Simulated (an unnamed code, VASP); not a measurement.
Two plane-wave programs on Mo

```xyz
1
Lattice="-1.5566 1.5566 1.5566 1.5566 -1.5566 1.5566 1.5566 1.5566 -1.5566" Properties=species:S:1:pos:R:3 pbc="T T T"
Mo    0.0000    0.0000    0.0000
```

Alike in both runs: task single point; functional LDA; k mesh 2 × 2 × 2; occupations fermi-dirac, width 0.1 eV; no spin polarisation.

```csv
,VASP,unnamed code
version,VASP 6.6.1,unnamed code
potentials or method,"VASP PAW LDA potentials, release 64 (Mo_sv), cutoff 520 eV","plane waves (420 eV) with PAW, scalar-relativistic"
valence electrons in the cell,14,14
```

VASP gave:

```
pressure (GPa) : 9.1
```

Problem. Which values does the unnamed code return?

Solution. Pressure (GPa): 8.2.

LDA's correlation is that of Perdew and Zunger in VASP and of Perdew and Wang (1992) in the unnamed code.

The k mesh is coarse, so the values compare programs but aren't converged.

Cost of the runs:

|  | VASP | unnamed code |
| --- | --- | --- |
| wall time | not given | 0.27 s |
| run on | 1 core | 2 threads |
| processor | Intel Xeon 8259CL | Arm Neoverse V1 |
| launch command | `mpirun -np 1 vasp_std > vasp.out` | `dft run input.yaml --threads 2 --pin off --max-ram 5120MiB --backend cpu --events-out ev --progress --plain --runs-dir out` |

Each time is that of a single run on a host shared with other jobs, which can slow it. A run may also have computed things that aren't shown. The unnamed code was a development build.
